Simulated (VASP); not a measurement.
Here is a VASP 6.6.1 calculation.

INCAR

```
SYSTEM = InSe2
PREC = Accurate ; ENCUT = 500
EDIFF = 1E-6 ; ISMEAR = 0
SIGMA = 0.15 ; LREAL = .FALSE.
LASPH = .TRUE. ; NELM = 120
ALGO = Normal ; ISIF = 2
LWAVE = .FALSE. ; LCHARG = .FALSE.
GGA = PS ; NBANDS = 34
GGA_COMPAT = .FALSE.
```

KPOINTS

```
regular mesh
0
G
  10 10 4
  0 0 0
```

POSCAR

```
InSe2
1.0
    3.8326248902      0.0000000000      0.0000000000
    0.0000000000      3.8326248902      0.0000000000
    0.0000000000      0.0000000000      9.3391386540
In Se
2 4
Direct
    0.0276266292      0.5000000000      0.7051305665
    0.5276266292      0.0000000000      0.2948694335
    0.0224531907      0.5000000000      0.3669976376
    0.5224531907      0.0000000000      0.6330023624
   -0.0626202686      0.0000000000      0.0038547452
    0.4373797314      0.5000000000     -0.0038547452
```

Potentials or basis: VASP PAW PBE potentials, release 64 (In_d, Se).

The run is started by

```bash
$ cat potpaw_PBE.64/In_d/POTCAR potpaw_PBE.64/Se/POTCAR > POTCAR
$ mpirun -np 1 vasp_std > vasp.out
```

Q: Estimate the pressure.

A: 0.2 GPa.

Q: What does it give for the largest force?

A: 0.137 eV/Å.

Q: What does it give for the band gap on the k mesh?

A: Zero (bands 25 and 26 overlap by 2.13 eV).

Forces in eV/Å, atoms in the order of the input:
```
In   0.039  0.000  0.000
In   0.039  0.000  0.000
Se   0.054  0.000 -0.007
Se   0.054  0.000  0.007
Se  -0.093  0.000  0.101
Se  -0.093  0.000 -0.101
```

Caveat: the cell differs from its parent crystal (atoms displaced along several vibrational modes); the PAW data sets were made with another functional, which shifts forces and pressure a little; spin-orbit coupling is left out, which moves the levels of the heavy elements.

Cost: the PBEsol single point behind this (6 atoms in its input) took 4.8 min of wall time on one MPI rank of virtual AMD Turin. The host was shared, so the time is rough.
